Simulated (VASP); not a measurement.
# CoSn2 (I4/mcm) in VASP: single point with PBEsol

Aim: the single point of CoSn2 with PBEsol.

All numbers are computed with VASP 6.6.1; they aren't measurements. Logs are shortened: lines on timing, memory, paths and dates and some standing lists are left out, and cuts for length are marked.

## 1. The cell of the first run

It takes space group I4/mcm (No. 140, tetragonal). The conventional cell has a = 6.271 Å, b = 6.271 Å, c = 5.414 Å, α = 90.00°, β = 90.00°, γ = 90.00°. Sn (site symmetry m2m) has 4 Co at 2.70 Å and 11 Sn at 2.95 to 3.42 Å within 3.6 Å. Co (site symmetry 422) has 8 Sn at 2.70 Å and 2 Co at 2.71 Å within 3.6 Å.

## 2. Single point, PBEsol, collinear spin, ferromagnetic start

INCAR

```
PREC = Accurate
ENCUT = 520
EDIFF = 1E-6
ISMEAR = -1
SIGMA = 0.05
LREAL = F
LASPH = T
NELM = 150
ALGO = Fast
ISIF = 2
LWAVE = F
LCHARG = F
ISPIN = 2
MAGMOM = 0 0 0 0 2 2
LORBIT = 11
LMAXMIX = 4
GGA = PS
NBANDS = 50
```

KPOINTS

```
regular mesh
0
Gamma
  7 7 7
```

POSCAR

```
CoSn2
1.0
   -3.1354993779      3.1354993779      2.7069827976
    3.1354993779     -3.1354993779      2.7069827976
    3.1354993779      3.1354993779     -2.7069827976
Sn Co
4 2
Direct
    0.8338145807      0.6661854193      0.5000000000
    0.3338145807      0.8338145807      0.1676291615
    0.1661854193      0.3338145807      0.5000000000
    0.6661854193      0.1661854193      0.8323708385
    0.7500000000      0.7500000000      0.0000000000
    0.2500000000      0.2500000000      0.0000000000
```

Potentials or basis: VASP PAW PBE potentials, release 64 (Sn_d, Co).

Run with:

```
> cat potpaw_PBE.64/Sn_d/POTCAR potpaw_PBE.64/Co/POTCAR > POTCAR
> mpirun -np 1 vasp_std > vasp.out
```

OUTCAR:

```text
PREC = Accurate
   ENCUT = 520
   EDIFF = 1E-6
   ISMEAR = -1
   LREAL = F
   LASPH = T
   NELM = 150
   ISIF = 2
   ISPIN = 2
   LORBIT = 11
   GGA = PS

 ion  position               nearest neighbor table
   1  0.834  0.666  0.500-   6 2.70   6 2.70   5 2.70   5 2.70   3 2.95   3 3.09   3 3.09   4 3.31
                             2 3.31   4 3.31   2 3.31   2 3.42   4 3.42   4 3.42   2 3.42
   2  0.334  0.834  0.168-   6 2.70   5 2.70   5 2.70   6 2.70   4 2.95   4 3.09   4 3.09   1 3.31
                             3 3.31   1 3.31   3 3.31   1 3.42   3 3.42   1 3.42   3 3.42
   3  0.166  0.334  0.500-   5 2.70   5 2.70   6 2.70   6 2.70   1 2.95   1 3.09   1 3.09   2 3.31
                             4 3.31   2 3.31   4 3.31   4 3.42   2 3.42   4 3.42   2 3.42
   4  0.666  0.166  0.832-   6 2.70   5 2.70   5 2.70   6 2.70   2 2.95   2 3.09   2 3.09   1 3.31
                             3 3.31   1 3.31   3 3.31   3 3.42   1 3.42   1 3.42   3 3.42
   5  0.750  0.750  0.000-   2 2.70   4 2.70   3 2.70   3 2.70   1 2.70   1 2.70   4 2.70   2 2.70
                             6 2.71   6 2.71
   6  0.250  0.250  0.000-   2 2.70   4 2.70   1 2.70   1 2.70   3 2.70   3 2.70   4 2.70   2 2.70
                             5 2.71   5 2.71

  LATTYP: Found a body centered tetragonal cell.
 ALAT       =     6.2709987558
 C/A-ratio  =     0.8633338653

  Lattice vectors:

 A1 = (  -3.1354993779,   3.1354993779,   2.7069827976)
 A2 = (   3.1354993779,  -3.1354993779,   2.7069827976)
 A3 = (   3.1354993779,   3.1354993779,  -2.7069827976)

Analysis of symmetry for initial positions (statically):
=====================================================================
 Subroutine PRICEL returns:
 Original cell was already a primitive cell.

 Routine SETGRP: Setting up the symmetry group for a
 body centered tetragonal supercell.

 Subroutine GETGRP returns: Found 16 space group operations
 (whereof  8 operations were pure point group operations)
 out of a pool of 16 trial point group operations.

The static configuration has the point symmetry C_4h.
 The point group associated with its full space group is D_4h.

Analysis of symmetry for dynamics (positions and initial velocities):
=====================================================================
 Subroutine PRICEL returns:
 Original cell was already a primitive cell.

 Routine SETGRP: Setting up the symmetry group for a
 body centered tetragonal supercell.

 Subroutine GETGRP returns: Found 16 space group operations
 (whereof  8 operations were pure point group operations)
 out of a pool of 16 trial point group operations.

The dynamic configuration has the point symmetry C_4h.
 The point group associated with its full space group is D_4h.

Analysis of structural, dynamic, and magnetic symmetry:
=====================================================================
 Subroutine PRICEL returns:
 Original cell was already a primitive cell.

 Routine SETGRP: Setting up the symmetry group for a
 body centered tetragonal supercell.

 Subroutine GETGRP returns: Found 16 space group operations
 (whereof  8 operations were pure point group operations)
 out of a pool of 16 trial point group operations.

The overall configuration has the point symmetry C_4h.
 The point group associated with its full space group is D_4h.

 Subroutine INISYM returns: Found 16 space group operations
 (whereof  8 operations are pure point group operations),
 and found     1 'primitive' translations

----------------------------------------------------------------------------------------

                                     Primitive cell

  volume of cell :     106.4533

  direct lattice vectors                    reciprocal lattice vectors
    -3.135499378  3.135499378  2.706982798     0.000000000  0.159464232  0.184707491
     3.135499378 -3.135499378  2.706982798     0.159464232  0.000000000  0.184707491
     3.135499378  3.135499378 -2.706982798     0.159464232  0.159464232  0.000000000

  length of vectors
     5.195235179  5.195235179  5.195235179     0.244019873  0.244019873  0.225516480

  position of ions in fractional coordinates (direct lattice)
     0.833814581  0.666185419  0.500000000
     0.333814581  0.833814581  0.167629162
     0.166185419  0.333814581  0.500000000
     0.666185419  0.166185419  0.832370838
     0.750000000  0.750000000  0.000000000
     0.250000000  0.250000000  0.000000000

  ion indices of the primitive-cell ions
   primitive index   ion index
                 1           1
[... 63 lines left out ...]
   dimension x,y,z NGXF=    80 NGYF=   80 NGZF=   80
   ions per type =               4   2
   NGX,Y,Z   is equivalent  to a cutoff of  12.80, 12.80, 12.80 a.u.
   NGXF,Y,Z  is equivalent  to a cutoff of  25.60, 25.60, 25.60 a.u.
 SYSTEM =  unknown system
   PREC   = accura    normal or accurate (medium, high low for compatibility)
   ISTART =      0    job   : 0-new  1-cont  2-samecut
   ICHARG =      2    charge: 1-file 2-atom 10-const
   ISPIN  =      2    spin polarized calculation?
   LNONCOLLINEAR =      F non collinear calculations
   LSORBIT =      F    spin-orbit coupling
   LASPH  =      T    aspherical Exc in radial PAW
   ENCUT  =  520.0 eV  38.22 Ry    6.18 a.u.   9.66  9.66  9.66*2*pi/ulx,y,z
   NELM   =    150;   NELMIN=  2; NELMDL= -5     # of ELM steps
   EDIFF  = 0.1E-05   stopping-criterion for ELM
   LREAL  =      F    real-space projection
   EDIFFG = 0.1E-04   stopping-criterion for IOM
   NSW    =      0    number of steps for IOM
   IBRION =     -1    ionic relax: 0-MD 1-quasi-New 2-CG
   NFREE  =      0    steps in history (QN), initial steepest desc. (CG)
   ISIF   =      2    stress and relaxation
   ISYM   =      2    0-nonsym 1-usesym 2-fastsym
   POTIM  = 0.5000    time-step for ionic-motion
   TEBEG  =    0.0;   TEEND  =   0.0 temperature during run
   PSTRESS=    0.0 pullay stress
   NELECT =      74.0000    total number of electrons
   NUPDOWN=      -1.0000    fix difference up-down
   EMIN   =  10.00;   EMAX   =-10.00  energy-range for DOS
   EFERMI =   0.00;   METHOD = LEGACY
   ISMEAR =    -1;   SIGMA  =   0.05  broadening in eV -4-tet -1-fermi 0-gaus
   EFERMI_NEDOS =   21; number of points for ismear=-14 and -15
   IALGO  =     68    algorithm
   IMIX   =      4    mixing-type and parameters
     AMIX     =   0.40;   BMIX     =  1.00
     AMIX_MAG =   1.60;   BMIX_MAG =  1.00
  volume/ion in A,a.u.               =      17.74       119.73
  Fermi-wavevector in a.u.,A,eV,Ry     =   1.450215  2.740509 28.614738  2.103124
  Thomas-Fermi vector in A             =   2.567853
   LORBIT       =     11    0 simple, 1 ext, 2 COOP (PROOUT), +10 PAW based schemes
   GGA     = PS    functional components
   LHFCALC =     F    Hartree Fock is set to
   AEXX    =    0.0000 exact exchange contribution
   IVDW    =     0    specifies the selected vdW correction
   LEPSILON=     F    determine dielectric tensor
   LRPA    =     F    only Hartree local field effects (RPA)
 spin polarized calculation
 RMM-DIIS sequential band-by-band and
  energy-cutoff  :      520.00
  volume of cell :      106.45
 maximum number of plane-waves:      2881
   NGX = 19   NGY = 19   NGZ = 19

 number of electron      73.9999997 magnetization      -0.0006906

 number of electron      73.9999997 magnetization       0.0003517

 Free energy of the ion-electron system (eV)
  ---------------------------------------------------
  ext. energy  EPLUGINS =         0.00000000
  ---------------------------------------------------
  free energy    TOTEN  =       -33.30031693 eV

  energy without entropy =      -33.27818605  energy(sigma->0) =      -33.28925149

 E-fermi :  10.8727     XC(G=0): -12.1023

 val. band max:       10.8032488071   @ k =   0.4286   0.2857   0.1429
 cond. band min:      10.8842033119   @ k =  -0.1429   0.4286   0.1429
 fundamental gap:      0.0809545048
 Fermi energy:        10.8726764966

 spin component 1

 k-point     1 :       0.0000    0.0000    0.0000
  band No.  band energies     occupation
      1     -10.6367      1.00000
      2     -10.6034      1.00000
      3     -10.5826      1.00000
      4     -10.5791      1.00000
      5     -10.5774      1.00000
      6     -10.5774      1.00000
[... 1237 lines left out ...]
     48      17.2215      0.00000
     49      18.6559      0.00000

 [... further k-points ...]

 spin component 2

 k-point     1 :       0.0000    0.0000    0.0000
  band No.  band energies     occupation
      1     -10.6367      1.00000
      2     -10.6034      1.00000
      3     -10.5826      1.00000
      4     -10.5791      1.00000
      5     -10.5774      1.00000
      6     -10.5774      1.00000
[... 1237 lines left out ...]
     48      17.2215      0.00000
     49      18.6558      0.00000

 [... further k-points ...]

 [bands above 49 left out]

------------------------ aborting loop because EDIFF is reached ----------------------------------------

  FORCE on cell =-STRESS in cart. coord.  units (eV):
  Direction    XX          YY          ZZ          XY          YZ          ZX
  --------------------------------------------------------------------------------------
  -------------------------------------------------------------------------------------
  Total       -0.0642825     -0.0642825     -0.0155677      0.0000000      0.0000000      0.0000000
  in kB       -0.9674850     -0.9674850     -0.2343024      0.0000000      0.0000000      0.0000000
  external PRESSURE =      -0.7230908 kB  Pullay stress =       0.0000000 kB

 VOLUME and BASIS-vectors are now :
 -----------------------------------------------------------------------------
  energy-cutoff  :      520.00
  volume of cell :      106.45
      direct lattice vectors                 reciprocal lattice vectors
    -3.135499378  3.135499378  2.706982798     0.000000000  0.159464232  0.184707491
     3.135499378 -3.135499378  2.706982798     0.159464232  0.000000000  0.184707491
     3.135499378  3.135499378 -2.706982798     0.159464232  0.159464232  0.000000000

 POSITION                                       TOTAL-FORCE (eV/Angst)
 -----------------------------------------------------------------------------------
      1.04215      2.09335      2.70698         0.003244     -0.003244     -0.000000
      2.09335     -1.04215      2.70698        -0.003244     -0.003244      0.000000
      2.09335      1.04215      0.00000        -0.003244      0.003244     -0.000000
      1.04215      4.17765      0.00000         0.003244      0.003244      0.000000
      0.00000      0.00000      4.06047         0.000000     -0.000000      0.000000
      0.00000      0.00000      1.35349        -0.000000     -0.000000      0.000000
 -----------------------------------------------------------------------------------
    total drift:                               -0.000000     -0.000000      0.000000

  FREE ENERGIE OF THE ION-ELECTRON SYSTEM (eV)
  ---------------------------------------------------
  free  energy   TOTEN  =       -33.3003169273 eV

  energy  without entropy=      -33.2781860530  energy(sigma->0) =      -33.28925149

 total charge

# of ion       s       p       d       tot
------------------------------------------
    1        1.165   1.145  10.046  12.357
    2        1.165   1.145  10.046  12.357
    3        1.165   1.145  10.046  12.357
    4        1.165   1.145  10.046  12.357
    5        0.379   0.414   7.484   8.277
    6        0.379   0.414   7.484   8.277
--------------------------------------------------
tot          5.417   5.410  55.153  65.981

 magnetization (x)

# of ion       s       p       d       tot
------------------------------------------
    1       -0.000  -0.000  -0.000  -0.000
    2       -0.000  -0.000  -0.000  -0.000
    3       -0.000  -0.000  -0.000  -0.000
    4       -0.000  -0.000  -0.000  -0.000
    5       -0.000  -0.000   0.000   0.000
    6       -0.000  -0.000   0.000   0.000
--------------------------------------------------
tot         -0.000  -0.000   0.000   0.000
```

It took 4.9 min on 1 thread of Intel Xeon 6975P-C (Granite Rapids), shared host; peak memory 0.48 GiB.

What came out:

```
Free energy                                           : -33.3003 eV
Pressure                                              : -0.1 GPa
Largest force                                         : 0.005 eV/Å
Band gap on the k mesh                                : zero (filled and empty bands overlap)
Net moment                                            : 0.00 μB per cell
Valence electrons inside the program's atomic spheres : Sn 12.36; Co 8.28
```

Forces on the atoms (eV/Å):
```
Sn   0.003 -0.003  0.000
Sn  -0.003 -0.003  0.000
Sn  -0.003  0.003  0.000
Sn   0.003  0.003  0.000
Co   0.000  0.000  0.000
Co   0.000  0.000  0.000
```

Levels at points of the mesh, in eV from the Fermi level:
Spin up:
| k point | band 35 | band 36 | band 37 | band 38 | band 39 | band 40 |
| --- | --- | --- | --- | --- | --- | --- |
| (0.00, 0.00, 0.00) | -1.16 | -1.07 | -0.61 | -0.61 | 0.42 | 0.49 |
Spin down:
| k point | band 33 | band 34 | band 35 | band 36 | band 37 | band 38 | band 39 | band 40 | band 41 | band 42 |
| --- | --- | --- | --- | --- | --- | --- | --- | --- | --- | --- |
| (0.00, 0.00, 0.00) | -1.96 | -1.32 | -1.16 | -1.07 | -0.61 | -0.61 | 0.42 | 0.49 | 0.49 | 0.66 |

Caveat: the starting moments collapsed, and a magnetic state may lie lower; the PAW data sets were made with another functional, which shifts forces and pressure a little; spin-orbit coupling is left out, which moves the levels of the heavy elements.
